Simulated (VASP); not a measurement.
A run of VASP 6.6.1:

Contents of INCAR:

```
PREC = Accurate
ENCUT = 520
EDIFF = 1E-6
ISMEAR = 0
SIGMA = 0.05
LREAL = False
LASPH = True
NELM = 100
ALGO = Normal
ISIF = 2
LWAVE = False
LCHARG = True
GGA = PE
LELF = True
LVHAR = True
NBANDS = 15
```

The input KPOINTS:

```
regular mesh
0
Gamma
  8 8 8
```

The input POSCAR:

```
AcSb
1.0
    4.6365598244     -0.0000000001      0.0000000000
   -2.3182799121      4.0153785942      0.0000000000
    0.0000000000      0.0000000000      4.2593649804
Ac Sb
1 1
Direct
    0.0000000000      0.0000000000      0.0000000000
    0.6666666667      0.3333333333      0.5000000000
```

Potentials or basis: VASP PAW PBE potentials, release 64 (Ac, Sb).

Launch:

```sh
$ cat potpaw_PBE.64/Ac/POTCAR potpaw_PBE.64/Sb/POTCAR > POTCAR
$ mpirun -np 1 vasp_std > vasp.out
```

Hardware: 1 thread of Intel(R) Xeon(R) Platinum 8488C (Sapphire Rapids), on a shared host.

Q: Estimate the wall time of this run.

A: Wall time 32 s on 1 thread of Intel(R) Xeon(R) Platinum 8488C (Sapphire Rapids) (shared host), peak memory 0.24 GiB. Counts: scf iterations 12, k points 50.
